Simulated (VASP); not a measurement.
Set up this calculation in VASP 6.6.1, as the native input.

```yaml
Task: single point
Functional: PBE
Potentials_or_basis: VASP PAW PBE potentials, release 64 (Tl_d, O_h, F_h)
Cutoff: 1010 eV
k_mesh: 1 × 1 × 1
Occupations: gaussian, width 0.01 eV
Spin: no spin polarisation
Dipole_correction: no
Further_INCAR_settings: ALGO = Normal; EDIFF = 1e-06; NBANDS = 35; NELMDL = -8
```

The structure of Tl2O2F2 lies in POSCAR:

```
TlOF
1.0
   11.8900000000      0.0000000000      0.0000000000
    0.0000000000      9.0000000000      0.0000000000
    0.0000000000      0.0000000000     15.9500000000
Tl O F
2 2 2
Direct
    0.5157367500      0.5000000000      0.5968087800
    0.4840235500      0.5000000000      0.4030476500
    0.6212918400      0.5000000000      0.4971260200
    0.3784693000      0.5000000000      0.5027310300
    0.4723086600      0.5000000000      0.7177247600
    0.5274524800      0.5000000000      0.2821316600
```

These files were run (other wordings do the same):

INCAR

```
SYSTEM = TlOF
PREC     = Accurate       ! precision mode
ENCUT    = 1010           ! plane-wave cutoff, eV
EDIFF    = 1E-6           ! SCF threshold, eV
ISMEAR   = 0              ! smearing method
SIGMA    = 0.01           ! smearing width, eV
LREAL    = .False.        ! projectors in reciprocal space
LASPH    = .True.         ! aspherical terms in the spheres
NELM     = 120            ! most SCF steps
ALGO     = Normal         ! electronic algorithm
ISIF     = 2              ! what is computed and relaxed
LWAVE    = .False.        ! write WAVECAR
LCHARG   = .False.        ! write CHGCAR
GGA      = PE             ! functional
NBANDS   = 35             ! bands
GGA_COMPAT= .False.      
NELMDL   = -8
```

KPOINTS

```
Automatic mesh
0
Gamma
  1 1 1
  0 0 0
```

Potentials or basis: VASP PAW PBE potentials, release 64 (Tl_d, O_h, F_h).

The run is started by

```console
$ cat potpaw_PBE.64/Tl_d/POTCAR potpaw_PBE.64/O_h/POTCAR potpaw_PBE.64/F_h/POTCAR > POTCAR
$ mpirun -np 1 vasp_gam > vasp.out
```

Results of the run:

The largest force is 0.245 eV/Å. The gap between the frontier levels is 2.00 eV.

Caveat: spin-orbit coupling is left out, which moves the levels of the heavy elements.

It took 5.4 min on 1 thread of Intel(R) Xeon(R) 6975P-C (Granite Rapids), on a shared host, peak memory 3.1 GiB.
